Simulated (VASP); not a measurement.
Wanted: the native input for a VASP 6.6.1 run.

```
Task                   : single point
Functional             : PBE
Potentials or basis    : VASP PAW PBE potentials, release 64 (Hf_pv, Nb_sv, Si, O)
Cutoff                 : 520 eV
k mesh                 : 4 × 4 × 4
Occupations            : gaussian, width 0.1 eV
Spin                   : no spin polarisation
Dipole correction      : no
Further INCAR settings : ALGO = Normal; EDIFF = 1e-06; NBANDS = 37
```

The structure of HfNb2Si2O2 lies in POSCAR:

```
HfNb2Si2O2
1.0
   -2.6599253500      2.6599253500      4.3907317500
    2.6599253500     -2.6599253500      4.3907317500
    2.6599253500      2.6599253500     -4.3907317500
Hf Nb Si O
1 2 2 2
Direct
    0.0000000000      0.0000000000      0.0000000000
    0.7500000000      0.2500000000      0.5000000000
    0.2500000000      0.7500000000      0.5000000000
    0.5960189100      0.5960189100      0.0000000000
    0.4039810900      0.4039810900      0.0000000000
    0.7187697800      0.7187697800      0.0000000000
    0.2812302200      0.2812302200      0.0000000000
```

The cell was generated, and may not be a known phase.

The input as run:

INCAR

```
PREC     = Accurate       # precision mode
ENCUT    = 520            # plane-wave cutoff, eV
EDIFF    = 1E-6           # SCF threshold, eV
ISMEAR   = 0              # smearing method
SIGMA    = 0.1            # smearing width, eV
LREAL    = False          # projectors in reciprocal space
LASPH    = True           # aspherical terms in the spheres
NELM     = 80             # most SCF steps
ALGO     = Normal         # electronic algorithm
ISIF     = 2              # what is computed and relaxed
LWAVE    = False          # write WAVECAR
LCHARG   = False          # write CHGCAR
GGA      = PE             # functional
NBANDS   = 37             # bands
```

KPOINTS

```
Automatic mesh
0
Gamma
  4 4 4
```

Potentials or basis: VASP PAW PBE potentials, release 64 (Hf_pv, Nb_sv, Si, O).

The run is started by

```console
$ cat potpaw_PBE.64/Hf_pv/POTCAR potpaw_PBE.64/Nb_sv/POTCAR potpaw_PBE.64/Si/POTCAR potpaw_PBE.64/O/POTCAR > POTCAR
$ mpirun -np 1 vasp_std > vasp.out
```

It gave:

- Pressure: 81.0 GPa
- Largest force: 87.373 eV/Å
- Band gap on the k mesh: zero (bands 28 and 29 overlap by 0.22 eV)

Caveat: atoms lie so close that the PAW spheres overlap strongly, which falsifies energies and pressures; the stress differs along the axes, from -14 to 272 GPa; spin-orbit coupling is left out, which moves the levels of the heavy elements; forces of over 1 eV/Å act on the atoms, so gaps and moduli don't describe the material at rest.

It took 86 s on 1 thread of Intel(R) Xeon(R) Platinum 8488C (Sapphire Rapids), with other jobs on the host, peak memory 0.35 GiB.
